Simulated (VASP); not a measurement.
Set up this calculation in VASP 6.6.1, as the native input.

* Task: single point
* Functional: PBE
* Potentials or basis: VASP PAW PBE potentials, release 64 (V_sv, Br)
* Cutoff: 520 eV
* k mesh: 6 × 6 × 4
* Occupations: gaussian, width 0.1 eV
* Spin: no spin polarisation
* Dipole correction: no
* Further INCAR settings: ALGO = Normal; EDIFF = 1e-06; NBANDS = 24

The structure of V2Br lies in POSCAR:

```
V2Br
1.0
    4.3726619035      0.0000000000      0.0000000000
   -2.1863309518      3.7868362906      0.0000000000
    0.0000000000      0.0000000000      2.9347906963
V Br
2 1
Direct
    0.3333333333      0.6666666667      0.5000000000
    0.6666666667      0.3333333333      0.5000000000
    0.0000000000      0.0000000000      0.0000000000
```

One way to write it, as run:

INCAR

```
SYSTEM = V2Br
  PREC = Accurate
  ENCUT = 520
  EDIFF = 1E-6
  ISMEAR = 0
  SIGMA = 0.1
  LREAL = .False.
  LASPH = .True.
  NELM = 80
  ALGO = Normal
  ISIF = 2
  LWAVE = .False.
  LCHARG = .True.
  GGA = PE
  LELF = .True.
  LVHAR = .True.
  NBANDS = 24
```

KPOINTS

```
regular mesh
0
Gamma
  6 6 4
  0 0 0
```

Potentials or basis: VASP PAW PBE potentials, release 64 (V_sv, Br).

The run is started by

```console
$ cat potpaw_PBE.64/V_sv/POTCAR potpaw_PBE.64/Br/POTCAR > POTCAR
$ mpirun -np 1 vasp_std > vasp.out
```

It gave:

```json
{
  "Pressure": "0.1 GPa",
  "Band gap on the k mesh": "zero (an odd number of electrons rules out a gap without spin polarisation)"
}
```

Caveat: the k points lie up to 0.54 Å⁻¹ apart, too coarse for converged energies and pressures of a metal; the run has no spin polarisation.

It took 26 s on 1 thread of Intel Xeon 8259CL, on a shared host, peak memory 0.18 GiB.
